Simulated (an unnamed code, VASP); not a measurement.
# One calculation of Tl, two programs

```
Tl
1.0
     5.72894    0.00000    0.00000
    -2.86447    4.96141    0.00000
     0.00000    0.00000    3.52278
Tl
3
Direct
  0.00000 0.00000 0.00000
  0.33333 0.66667 0.50000
  0.66667 0.33333 0.50000
```

Alike in both runs: functional revPBE; k mesh 7 × 7 × 10; occupations fermi-dirac, width 0.1 eV; no spin polarisation.

The unnamed code relaxed the structure, and its values are those at the end. VASP's run is a single point on that final structure, the one shown.

|  | VASP | unnamed code |
| --- | --- | --- |
| version | VASP 6.6.1 | unnamed code |
| potentials or method | VASP PAW PBE potentials, release 64 (Tl_d) | plane waves (420 eV) with PAW, scalar-relativistic |
| plane-wave cutoff (eV) | 520 | 420 |
| valence electrons in the cell | 39 | 39 |

The unnamed code gave:

| Item | Value |
| --- | --- |
| pressure (GPa) | 0.0 |

Problem. Which values does VASP return?

Solution. Pressure (GPa): -0.1.

VASP's potentials were made for PBE, not for revPBE. With one functional, cell and mesh, what is left measures potentials, basis and numerics.

Neither program's run includes spin-orbit coupling.

Cost of the runs:

- unnamed code: 13 s of wall time on 2 threads of an Arm Neoverse V1.

Each time is that of a single run on a host shared with other jobs, which can slow it. The unnamed code's time covers its whole relaxation, of 5 steps. The unnamed code was a development build. These times show the scale of the cost.
